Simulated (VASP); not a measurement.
Here is a VASP 6.6.1 calculation.

INCAR

```
SYSTEM = Mg2FeH6
  PREC = Accurate
  ENCUT = 600
  EDIFF = 1E-6
  ISMEAR = 0
  SIGMA = 0.02
  LREAL = .False.
  LASPH = .True.
  NELM = 120
  ALGO = Normal
  ISIF = 2
  LWAVE = .False.
  LCHARG = .False.
  GGA = CA
  NBANDS = 19
  GGA_COMPAT = .False.
```

The input KPOINTS:

```
regular mesh
0
Gamma
  8 8 8
  0 0 0
```

File POSCAR:

```
Mg2FeH6
1.0
    0.0000000000      3.2150000000      3.2150000000
    3.2150000000      0.0000000000      3.2150000000
    3.2150000000      3.2150000000      0.0000000000
Mg Fe H
2 1 6
Direct
    0.2500000000      0.2500000000      0.2500000000
    0.7500000000      0.7500000000      0.7500000000
    0.0000000000      0.0000000000      0.0000000000
    0.7580000000      0.2420000000      0.2420000000
    0.2420000000      0.7580000000      0.2420000000
    0.2420000000      0.7580000000      0.7580000000
    0.7580000000      0.2420000000      0.7580000000
    0.2420000000      0.2420000000      0.7580000000
    0.7580000000      0.7580000000      0.2420000000
```

Potentials or basis: VASP PAW LDA potentials, release 64 (Mg, Fe, H).

Command:

```sh
$ cat potpaw_LDA.64/Mg/POTCAR potpaw_LDA.64/Fe/POTCAR potpaw_LDA.64/H/POTCAR > POTCAR
$ mpirun -np 1 vasp_std > vasp.out
```

(1) Predict the pressure.

(2) Estimate the largest force.

## Answers

(1) -6.5 GPa.

(2) 0.066 eV/Å.

Caveat: the cell stands under tension.

The LDA single point behind this (9 atoms in its input) needed 58 s (wall time) on one MPI rank of Intel Xeon (Emerald Rapids). The host was shared with other jobs.
